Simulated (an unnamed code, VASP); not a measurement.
# One calculation of CsCl, two programs

```
Cs Cl
1.0
     0.00000    3.36960    3.36960
     3.36960    0.00000    3.36960
     3.36960    3.36960    0.00000
Cs Cl
1 1
Direct
  0.00000 0.00000 0.00000
  0.50000 0.50000 0.50000
```

Change from the starting cell: strain -0.040 along x and y, -0.040 along z, atoms carried along.

Alike in both runs: task single point; functional PBEsol; k mesh 6 × 6 × 6; occupations gaussian, width 0.05 eV; no spin polarisation.

```csv
,VASP,unnamed code
version,VASP 6.6.1,unnamed code
potentials or method,"VASP PAW PBE potentials, release 64 (Cs_sv, Cl), cutoff 500 eV","scalar-relativistic, plane waves, PAW"
valence electrons in the cell,16,16
```

|  | VASP | unnamed code | unnamed code less VASP |
| --- | --- | --- | --- |
| gap on the k mesh at the Fermi level (eV) | 5.00 | 5.01 | +0.008 |
| least direct gap on the mesh (eV) | 5.14 | 5.16 | +0.018 |
| pressure (GPa) | 1.3 | 1.2 | -0.04 |

VASP's potentials were made for PBE, not for PBEsol.

Neither program's run includes spin-orbit coupling.
